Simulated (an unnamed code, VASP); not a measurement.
## ScAl3N4 in VASP and in the unnamed code

File POSCAR:

```
ScAl3N4
1.0
   -3.2086112703      0.0000000000      0.0000000000
    0.0000000000      5.6037654075     -0.0022277261
    1.6043056351     -2.7998636570     -5.0387091941
Sc Al N
1 3 4
Direct
    0.0059291898      0.3363302074      0.0118583796
    0.4999595423      0.8364042278     -0.0000809154
    0.7538069791      0.4169469458      0.5076139583
    0.2461492338      0.9170287797      0.4922984676
    0.8004356978      0.1310045623      0.6008713955
    0.3055267492      0.6425223499      0.6110534985
    0.5673727530      0.2131983969      0.1347455060
    0.0568198550      0.7425645302      0.1136397100
```

File INCAR.step1:

```
SYSTEM = ScAl3N4
ALGO = Normal
EDIFF = 1E-4
ENCUT = 520
GGA = PE
ISMEAR = 0
LASPH = .True.
LCHARG = .False.
LREAL = .False.
LWAVE = .True.
NBANDS = 30
NELM = 60
PREC = Accurate
SIGMA = 0.01
```

The input INCAR.step2:

```
SYSTEM = ScAl3N4
ALGO = Normal
EDIFF = 1E-6
ENCUT = 520
ISIF = 2
ISMEAR = 0
ISTART = 1
LASPH = .True.
LCHARG = .False.
LMIXTAU = .True.
LREAL = .False.
LWAVE = .False.
METAGGA = R2SCAN
NBANDS = 30
NELM = 60
PREC = Accurate
SIGMA = 0.01
```

KPOINTS

```
k-points
0
Gamma
  8 6 8
  0 0 0
```

Input for the unnamed code:

```yaml
crystal:
  lattice:
    - [-3.2086112703, 0.0, 0.0]
    - [0.0, 5.6037654075, -0.0022277261]
    - [1.6043056351, -2.799863657, -5.0387091941]
  atoms:
    - { symbol: Sc, position: [0.0059291898, 0.3363302074, 0.0118583796] }
    - { symbol: Al, position: [0.4999595423, 0.8364042278, -8.09154e-05] }
    - { symbol: Al, position: [0.7538069791, 0.4169469458, 0.5076139583] }
    - { symbol: Al, position: [0.2461492338, 0.9170287797, 0.4922984676] }
    - { symbol: "N", position: [0.8004356978, 0.1310045623, 0.6008713955] }
    - { symbol: "N", position: [0.3055267492, 0.6425223499, 0.6110534985] }
    - { symbol: "N", position: [0.567372753, 0.2131983969, 0.134745506] }
    - { symbol: "N", position: [0.056819855, 0.7425645302, 0.11363971] }
basis:
  ecutwfc: 500
  xc_grid: 2
kpoints:
  mp_grid: { grid: [8, 6, 8] }
hamiltonian:
  xc: r2scan
  pseudopotentials: { kind: paw, paw: { folder: soft_1 } }
scf:
  occupations: { method: fixed }
output:
  forces: true
  stress: true
  eigenvalues: true
  polarization: {}
```

Change from the starting cell: polar distortion scaled by 1.00.

Alike in both runs: task single point; functional r2SCAN; k mesh 8 × 6 × 8; no spin polarisation.

|  | VASP | unnamed code |
| --- | --- | --- |
| version | VASP 6.6.1 | unnamed code |
| potentials or method | VASP PAW PBE potentials, release 64 (Sc_sv, Al, N) | scalar-relativistic, plane waves, PAW |
| plane-wave cutoff (eV) | 520 | 500 |
| occupations | gaussian, width 0.01 eV | fixed |
| valence electrons in the cell | 40 | 40 |

|  | VASP | unnamed code | unnamed code less VASP |
| --- | --- | --- | --- |
| gap on the k mesh at the Fermi level (eV) | 4.28 | 4.25 | -0.032 |
| least direct gap on the mesh (eV) | 4.42 | 4.38 | -0.041 |
| pressure (GPa) | 0.4 | 0.2 | -0.16 |
| traceless stress, the component that is largest in VASP (GPa) | 0.29 | 0.31 | +0.020 |
| rms of the force components (eV/Å) | 0.107 | 0.074 | -0.0328 |

VASP's potentials were made for PBE, not for r2SCAN. Atom by atom the forces differ by 0.035 eV/Å (rms over components).

Run times:

|  | VASP | unnamed code |
| --- | --- | --- |
| wall time | not given | 7.9 s |
| run on | 1 core | 8 threads |
| processor | virtual AMD Turin | Intel Xeon 6975P-C (Granite Rapids) |
| launch command | `mpirun -np 1 vasp_std > vasp.out` | `dft run input.yaml --threads 8 --pin off --max-ram 22528MiB --backend cpu --events-out ev --progress --plain --runs-dir out` |

Each run was timed once on a host shared with other jobs, which can slow it. A time includes anything else that the run computed. The unnamed code was a development build. These times show the scale of the cost.
